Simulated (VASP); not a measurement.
The system is DyBe.

```
Dy Be
1.0
     2.91653    0.00000    0.00000
     0.00000    2.91653    0.00000
     0.00000    0.00000    4.68860
Dy Be
1 1
Direct
  0.00000 0.00000 0.29178
  0.00000 0.00000 0.72432
```

The cell was generated, and may not be a known phase.

```yaml
Program: VASP 6.6.1
Task: relaxation of cell and atoms
Functional: PBE
Potentials_or_basis: VASP PAW PBE potentials, release 64 (Dy, Be)
Cutoff: 600 eV
k_mesh: 7 × 7 × 4
Occupations: gaussian, width 0.2 eV
Spin: no spin polarisation
```

At the start: pressure 6.8 GPa; volume 19.94 Å³/atom.

Problem. How do energy, volume and symmetry change on relaxing?

Solution. Over 12 steps the energy falls by 796.7 meV/atom and the volume is 17.49 Å³/atom (-12.3 %); space group P4mm (No. 99, to 0.1 Å) before, P4/mmm (No. 123, to 0.1 Å).

The path:
| step | energy change (eV) | largest force (eV/Å) | pressure (GPa) | volume (Å³) |
| --- | --- | --- | --- | --- |
| 1 | 0.0000 | 3.9482 | 6.82 | 39.88 |
| 2 | -1.3939 | 0.1978 | -4.43 | 43.96 |
| 3 | -1.3933 | 0.1517 | -4.12 | 43.74 |
| 4 | -1.3941 | 0.1677 | -4.15 | 43.81 |
| 5 | -1.5009 | 0.1534 | -3.66 | 40.47 |
| 6 | -1.4593 | 0.1260 | 8.61 | 31.30 |
| 7 | -1.5750 | 0.1422 | -2.16 | 37.29 |
| 8 | -1.5873 | 0.1347 | 0.47 | 34.89 |
| 9 | -1.5894 | 0.1366 | -0.55 | 35.59 |
| 10 | -1.5894 | 0.1362 | -0.30 | 35.44 |
| 11 | -1.5928 | 0.0934 | 0.09 | 35.16 |
| 12 | -1.5934 | 0.0636 | 0.31 | 34.98 |

Final structure:
```xyz
2
Lattice="2.5034 0.0000 0.0000 0.0000 2.5034 0.0000 0.0000 0.0000 5.5814" Properties=species:S:1:pos:R:3 pbc="T T T"
Dy    0.0000    0.0000    1.4303
Be    0.0000    2.5034    4.2409
```

Caveat: the highest band is partly filled, so the run has too few bands; a cell axis changed by over 15 % at a fixed basis, so the end point is rough; semilocal functionals describe open f shells poorly, which spoils levels, moments and volumes; the relaxation stopped at a loose force limit of 0.08 eV/Å, so its end isn't a converged minimum.

Cost: the PBE cell relaxation behind this (2 atoms in its input) took 14 min (wall time) on one MPI rank of Intel Xeon 8481C. The command was `mpirun -np 1 vasp_std > vasp.out`. The host was shared, so the time is rough.
